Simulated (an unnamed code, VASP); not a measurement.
## In3O: VASP beside the unnamed code

```
In O
1.0
     3.36925    0.00000    0.00000
    -1.68463    2.91786    0.00000
     0.00000    0.00000    9.24375
In O
3 1
Direct
  0.33333 0.66667 0.89992
  0.33333 0.66667 0.21915
  0.66667 0.33333 0.59300
  0.00000 0.00000 0.32931
```

Alike in both runs: functional PBE; k mesh 12 × 12 × 4; occupations gaussian, width 0.1 eV; no spin polarisation.

The unnamed code relaxed the structure, and its values are those at the end. VASP's run is a single point on that final structure, the one shown.

|  | VASP | unnamed code |
| --- | --- | --- |
| version | VASP 6.6.1 | unnamed code |
| potentials or method | VASP PAW PBE potentials, release 64 (In_d, O) | scalar-relativistic, plane waves, PAW |
| plane-wave cutoff (eV) | 520 | 420 |
| valence electrons in the cell | 45 | 45 |

```tsv
	VASP	unnamed code	unnamed code less VASP
gap on the k mesh at the Fermi level (eV)	none	none	-
pressure (GPa)	0.1	0.0	-0.05
rms of the force components (eV/Å)	0.017	0.000	-0.0168
```

A gap of «none» marks a metal or a gap that the smearing closes. The functional is the same, so the differences come from potentials, cutoffs and numerics.

Cost of the runs:

|  | VASP | unnamed code |
| --- | --- | --- |
| wall time | not given | 28 s |
| run on | 1 core | 1 thread |
| processor | Intel Xeon 8259CL | Intel Xeon 6975P-C (Granite Rapids) |
| launch command | `mpirun -np 1 vasp_std > vasp.out` | `dft run input.yaml --threads 1 --pin off --max-ram 2560MiB --backend cpu --events-out ev --progress --plain --runs-dir out` |

Each run was timed once on a shared host, so it is rough. The unnamed code's time covers its whole relaxation, of 4 steps. The unnamed code was a development build. These times show the scale of the cost.
